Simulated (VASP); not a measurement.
# Mn2V (Fd-3m) in VASP: settings compared

Mn2V is run at these levels: PBE, RPBE; tasks: single point.

Everything below comes from runs of VASP 6.6.1. Logs are shortened: lines on timing, memory, paths and dates and some standing lists are left out, and cuts for length are marked.

**1. The cell of the first run**

It takes space group Fd-3m (No. 227, cubic). The conventional cell has a = 6.635 Å, b = 6.635 Å, c = 6.635 Å, α = 90.00°, β = 90.00°, γ = 90.00°. Within 3.6 Å of V (site symmetry -43m) lie 12 Mn at 2.75 Å and 4 V at 2.87 Å. Within 3.1 Å of Mn (site symmetry -3m) lie 6 Mn at 2.35 Å and 6 V at 2.75 Å.

**2. Single point, PBE**

INCAR reads:

```
PREC = Accurate
ENCUT = 500
EDIFF = 1E-6
ISMEAR = -1
SIGMA = 0.1
LREAL = False
LASPH = True
NELM = 120
ALGO = Normal
ISIF = 2
LWAVE = False
LCHARG = False
GGA = PE
NBANDS = 48
GGA_COMPAT = False
```

KPOINTS reads:

```
regular mesh
0
Gamma
  5 5 5
```

POSCAR reads:

```
Mn2V
1.0
    0.0000000000      3.3174920000      3.3174920000
    3.3174920000      0.0000000000      3.3174920000
    3.3174920000      3.3174920000      0.0000000000
V Mn
2 4
Direct
    0.0000000000      0.0000000000      0.0000000000
    0.2500000000      0.2500000000      0.2500000000
    0.6250000000      0.6250000000      0.6250000000
    0.1250000000      0.6250000000      0.6250000000
    0.6250000000      0.6250000000      0.1250000000
    0.6250000000      0.1250000000      0.6250000000
```

Potentials or basis: VASP PAW PBE potentials, release 64 (V_sv, Mn_pv).

The run is started by

```
$ cat potpaw_PBE.64/V_sv/POTCAR potpaw_PBE.64/Mn_pv/POTCAR > POTCAR
$ mpirun -np 1 vasp_std > vasp.out
```

OUTCAR:

```text
PREC = Accurate
   ENCUT = 500
   EDIFF = 1E-6
   ISMEAR = -1
   LREAL = False
   LASPH = True
   NELM = 120
   ISIF = 2
   GGA = PE

 ion  position               nearest neighbor table
   1  0.000  0.000  0.000-   3 2.75   5 2.75   6 2.75   3 2.75   4 2.75   5 2.75   3 2.75   4 2.75
                             6 2.75   4 2.75   5 2.75   6 2.75   2 2.87   2 2.87   2 2.87   2 2.87
   2  0.250  0.250  0.250-   4 2.75   5 2.75   6 2.75   3 2.75   4 2.75   6 2.75   3 2.75   4 2.75
                             5 2.75   3 2.75   5 2.75   6 2.75   1 2.87   1 2.87   1 2.87   1 2.87
   3  0.625  0.625  0.625-   4 2.35   5 2.35   6 2.35   5 2.35   6 2.35   4 2.35   1 2.75   2 2.75
                             1 2.75   2 2.75   1 2.75   2 2.75
   4  0.125  0.625  0.625-   3 2.35   5 2.35   6 2.35   3 2.35   5 2.35   6 2.35   2 2.75   1 2.75
                             1 2.75   2 2.75   2 2.75   1 2.75
   5  0.625  0.625  0.125-   3 2.35   3 2.35   4 2.35   6 2.35   6 2.35   4 2.35   1 2.75   2 2.75
                             1 2.75   2 2.75   1 2.75   2 2.75
   6  0.625  0.125  0.625-   3 2.35   5 2.35   3 2.35   4 2.35   5 2.35   4 2.35   2 2.75   1 2.75
                             2 2.75   2 2.75   1 2.75   1 2.75

  LATTYP: Found a face centered cubic cell.
 ALAT       =     6.6349840000

  Lattice vectors:

 A1 = (   0.0000000000,   3.3174920000,   3.3174920000)
 A2 = (   3.3174920000,   0.0000000000,   3.3174920000)
 A3 = (   3.3174920000,   3.3174920000,   0.0000000000)

Analysis of symmetry for initial positions (statically):
=====================================================================
 Subroutine PRICEL returns:
 Original cell was already a primitive cell.

 Routine SETGRP: Setting up the symmetry group for a
 face centered cubic supercell.

 Subroutine GETGRP returns: Found 48 space group operations
 (whereof 24 operations were pure point group operations)
 out of a pool of 48 trial point group operations.

The static configuration has the point symmetry T_d .
 The point group associated with its full space group is O_h .

Analysis of symmetry for dynamics (positions and initial velocities):
=====================================================================
 Subroutine PRICEL returns:
 Original cell was already a primitive cell.

 Routine SETGRP: Setting up the symmetry group for a
 face centered cubic supercell.

 Subroutine GETGRP returns: Found 48 space group operations
 (whereof 24 operations were pure point group operations)
 out of a pool of 48 trial point group operations.

The dynamic configuration has the point symmetry T_d .
 The point group associated with its full space group is O_h .

 Subroutine INISYM returns: Found 48 space group operations
 (whereof 24 operations are pure point group operations),
 and found     1 'primitive' translations

----------------------------------------------------------------------------------------

                                     Primitive cell

  volume of cell :      73.0230

  direct lattice vectors                    reciprocal lattice vectors
     0.000000000  3.317492000  3.317492000    -0.150716264  0.150716264  0.150716264
     3.317492000  0.000000000  3.317492000     0.150716264 -0.150716264  0.150716264
     3.317492000  3.317492000  0.000000000     0.150716264  0.150716264 -0.150716264

  length of vectors
     4.691642179  4.691642179  4.691642179     0.261048227  0.261048227  0.261048227

  position of ions in fractional coordinates (direct lattice)
     0.000000000  0.000000000  0.000000000
     0.250000000  0.250000000  0.250000000
     0.625000000  0.625000000  0.625000000
     0.125000000  0.625000000  0.625000000
     0.625000000  0.625000000  0.125000000
     0.625000000  0.125000000  0.625000000

  ion indices of the primitive-cell ions
   primitive index   ion index
                 1           1
                 2           2
                 3           3
                 4           4
                 5           5
                 6           6

----------------------------------------------------------------------------------------

 KPOINTS: regular mesh

Automatic generation of k-mesh.
 Grid dimensions read from file:
 generate k-points for:    5    5    5

 Generating k-lattice:

  Cartesian coordinates                     Fractional coordinates (reciprocal lattice)
    -0.030143253  0.030143253  0.030143253     0.200000000  0.000000000  0.000000000
     0.030143253 -0.030143253  0.030143253     0.000000000  0.200000000  0.000000000
     0.030143253  0.030143253 -0.030143253     0.000000000  0.000000000  0.200000000

  Length of vectors
     0.052209645  0.052209645  0.052209645

  Shift w.r.t. Gamma in fractional coordinates (k-lattice)
     0.000000000  0.000000000  0.000000000

 Subroutine IBZKPT returns following result:
 ===========================================

 Found     10 irreducible k-points:

 Following reciprocal coordinates:
            Coordinates               Weight
  0.000000  0.000000  0.000000      1.000000
  0.200000  0.000000  0.000000      8.000000
  0.400000  0.000000  0.000000      8.000000
  0.200000  0.200000  0.000000      6.000000
  0.400000  0.200000  0.000000     24.000000
 -0.400000  0.200000  0.000000     24.000000
 -0.200000  0.200000  0.000000     12.000000
  0.400000  0.400000  0.000000      6.000000
 -0.400000  0.400000  0.000000     12.000000
 -0.400000  0.400000  0.200000     24.000000
   k-points           NKPTS =     10   k-points in BZ     NKDIM =     10   number of bands    NBANDS=     48
   number of dos      NEDOS =    301   number of ions     NIONS =      6
   total plane-waves  NPLWV =  46656
   dimension x,y,z NGX =    36 NGY =   36 NGZ =   36
   dimension x,y,z NGXF=    72 NGYF=   72 NGZF=   72
   ions per type =               2   4
   NGX,Y,Z   is equivalent  to a cutoff of  12.76, 12.76, 12.76 a.u.
   NGXF,Y,Z  is equivalent  to a cutoff of  25.51, 25.51, 25.51 a.u.
 SYSTEM =  unknown system
   PREC   = accura    normal or accurate (medium, high low for compatibility)
   ISTART =      0    job   : 0-new  1-cont  2-samecut
   ICHARG =      2    charge: 1-file 2-atom 10-const
   ISPIN  =      1    spin polarized calculation?
   LNONCOLLINEAR =      F non collinear calculations
   LSORBIT =      F    spin-orbit coupling
   LASPH  =      T    aspherical Exc in radial PAW
   ENCUT  =  500.0 eV  36.75 Ry    6.06 a.u.   8.55  8.55  8.55*2*pi/ulx,y,z
   NELM   =    120;   NELMIN=  2; NELMDL= -5     # of ELM steps
   EDIFF  = 0.1E-05   stopping-criterion for ELM
   LREAL  =      F    real-space projection
   EDIFFG = 0.1E-04   stopping-criterion for IOM
   NSW    =      0    number of steps for IOM
   IBRION =     -1    ionic relax: 0-MD 1-quasi-New 2-CG
   NFREE  =      0    steps in history (QN), initial steepest desc. (CG)
   ISIF   =      2    stress and relaxation
   ISYM   =      2    0-nonsym 1-usesym 2-fastsym
   POTIM  = 0.5000    time-step for ionic-motion
   TEBEG  =    0.0;   TEEND  =   0.0 temperature during run
   PSTRESS=    0.0 pullay stress
   NELECT =      78.0000    total number of electrons
   NUPDOWN=      -1.0000    fix difference up-down
   EMIN   =  10.00;   EMAX   =-10.00  energy-range for DOS
   EFERMI =   0.00;   METHOD = LEGACY
   ISMEAR =    -1;   SIGMA  =   0.10  broadening in eV -4-tet -1-fermi 0-gaus
   EFERMI_NEDOS =   21; number of points for ismear=-14 and -15
   IALGO  =     38    algorithm
   IMIX   =      4    mixing-type and parameters
     AMIX     =   0.40;   BMIX     =  1.00
     AMIX_MAG =   1.60;   BMIX_MAG =  1.00
  volume/ion in A,a.u.               =      12.17        82.13
  Fermi-wavevector in a.u.,A,eV,Ry     =   1.673477  3.162413 38.103471  2.800526
  Thomas-Fermi vector in A             =   2.758442
   LORBIT       =      0    0 simple, 1 ext, 2 COOP (PROOUT), +10 PAW based schemes
   GGA     = PE    functional components
   LHFCALC =     F    Hartree Fock is set to
   AEXX    =    0.0000 exact exchange contribution
   IVDW    =     0    specifies the selected vdW correction
   LEPSILON=     F    determine dielectric tensor
   LRPA    =     F    only Hartree local field effects (RPA)
 non-spin polarized calculation
  energy-cutoff  :      500.00
  volume of cell :       73.02
 maximum number of plane-waves:      1875
 NGX is ok and might be reduce to    36

 number of electron      77.9999976 magnetization

 Free energy of the ion-electron system (eV)
  ---------------------------------------------------
  ext. energy  EPLUGINS =         0.00000000
  ---------------------------------------------------
  free energy    TOTEN  =       -54.60386419 eV

  energy without entropy =      -54.27152502  energy(sigma->0) =      -54.43769461

 E-fermi :   9.8326     XC(G=0): -13.3313

 val. band max:        9.8259196462   @ k =   0.4000   0.2000   0.0000
 cond. band min:       9.8774827904   @ k =   0.2000   0.2000   0.0000
 fundamental gap:      0.0515631443
 Fermi energy:         9.8325659675

 k-point     1 :       0.0000    0.0000    0.0000
  band No.  band energies     occupation
      1     -54.5154      2.00000
      2     -54.4654      2.00000
      3     -38.9772      2.00000
      4     -38.5052      2.00000
      5     -38.5052      2.00000
      6     -38.5052      2.00000
[... 40 lines left out ...]
     47      11.9488      0.00000
     48      11.9488      0.00000

 k-point     2 :       0.2000    0.0000    0.0000
  band No.  band energies     occupation
      1     -54.5120      2.00000
      2     -54.4689      2.00000
      3     -38.9171      2.00000
      4     -38.4855      2.00000
      5     -38.4791      2.00000
      6     -38.4791      2.00000
[... 40 lines left out ...]
     47      11.8054      0.00000
     48      11.8056      0.00000

 k-point     3 :       0.4000    0.0000    0.0000
  band No.  band energies     occupation
      1     -54.5049      2.00000
      2     -54.4763      2.00000
      3     -38.8102      2.00000
      4     -38.4448      2.00000
      5     -38.4448      2.00000
      6     -38.3912      2.00000
[... 346 lines left out ...]
     47      11.2374      0.00000
     48      11.3230      0.00000

 k-point    10 :      -0.4000    0.4000    0.2000
  band No.  band energies     occupation
      1     -54.4969      2.00000
      2     -54.4843      2.00000
      3     -38.6706      2.00000
      4     -38.5075      2.00000
      5     -38.3858      2.00000
      6     -38.3210      2.00000
[... 40 lines left out ...]
     47      11.3249      0.00000
     48      11.5109      0.00000

------------------------ aborting loop because EDIFF is reached ----------------------------------------

  FORCE on cell =-STRESS in cart. coord.  units (eV):
  Direction    XX          YY          ZZ          XY          YZ          ZX
  --------------------------------------------------------------------------------------
  -------------------------------------------------------------------------------------
  Total       -3.0148582     -3.0148582     -3.0148582      0.0000000      0.0000000     -0.0000000
  in kB      -66.1481681    -66.1481681    -66.1481681      0.0000000      0.0000000     -0.0000000
  external PRESSURE =     -66.1481681 kB  Pullay stress =       0.0000000 kB

 VOLUME and BASIS-vectors are now :
 -----------------------------------------------------------------------------
  energy-cutoff  :      500.00
  volume of cell :       73.02
      direct lattice vectors                 reciprocal lattice vectors
     0.000000000  3.317492000  3.317492000    -0.150716264  0.150716264  0.150716264
     3.317492000  0.000000000  3.317492000     0.150716264 -0.150716264  0.150716264
     3.317492000  3.317492000  0.000000000     0.150716264  0.150716264 -0.150716264

 POSITION                                       TOTAL-FORCE (eV/Angst)
 -----------------------------------------------------------------------------------
      0.00000      0.00000      0.00000         0.000000      0.000000      0.000000
      1.65875      1.65875      1.65875        -0.000000      0.000000     -0.000000
      4.14687      4.14687      4.14687        -0.000000     -0.000000      0.000000
      4.14687      2.48812      2.48812        -0.000000     -0.000000      0.000000
      2.48812      2.48812      4.14687        -0.000000     -0.000000      0.000000
      2.48812      4.14687      2.48812        -0.000000     -0.000000      0.000000
 -----------------------------------------------------------------------------------
    total drift:                                0.000000      0.000000      0.000000

  FREE ENERGIE OF THE ION-ELECTRON SYSTEM (eV)
  ---------------------------------------------------
  free  energy   TOTEN  =       -54.6038641916 eV

  energy  without entropy=      -54.2715250196  energy(sigma->0) =      -54.43769461
```

Wall time 48 s (1 thread of Intel Xeon 8481C, shared host); peak memory 0.21 GiB.

What came out:

* Free energy: -54.6039 eV
* Pressure: -6.6 GPa
* Band gap on the k mesh: zero (bands 39 and 40 overlap by 0.29 eV)

Caveat: the cell stands under tension; the run has no spin polarisation. Spin polarisation is off, so any magnetic state and its effect on volume and gap are missing.

**3. Single point, RPBE**

INCAR reads:

```
PREC = Accurate
ENCUT = 500
EDIFF = 1E-6
ISMEAR = -1
SIGMA = 0.1
LREAL = F
LASPH = T
NELM = 120
ALGO = Normal
ISIF = 2
LWAVE = F
LCHARG = F
GGA = RP
NBANDS = 48
GGA_COMPAT = F
```

KPOINTS is that of step 2.

POSCAR is that of step 2.

Potentials or basis: VASP PAW PBE potentials, release 64 (V_sv, Mn_pv).

The run is started by

```
$ cat potpaw_PBE.64/V_sv/POTCAR potpaw_PBE.64/Mn_pv/POTCAR > POTCAR
$ mpirun -np 1 vasp_std > vasp.out
```

It took 73 s on 1 thread of Intel Xeon 8481C, shared host; peak memory 0.21 GiB.

Results (log left out):

```
Free energy            : -51.4957 eV
Pressure               : -1.8 GPa
Band gap on the k mesh : zero (bands 39 and 40 overlap by 0.30 eV)
```

Levels at points of the mesh, in eV from the Fermi level:
| k point | band 35 | band 36 | band 37 | band 38 | band 39 | band 40 | band 41 | band 42 |
| --- | --- | --- | --- | --- | --- | --- | --- | --- |
| (0.00, 0.00, 0.00) | -0.75 | -0.24 | -0.24 | -0.24 | 0.10 | 0.10 | 0.43 | 0.43 |

Caveat: the PAW data sets were made with another functional, which shifts forces and pressure a little; the run has no spin polarisation. Spin polarisation is off, so any magnetic state and its effect on volume and gap are missing.

The gap in the log of VASP goes by the Fermi energy; the results here count the filled bands.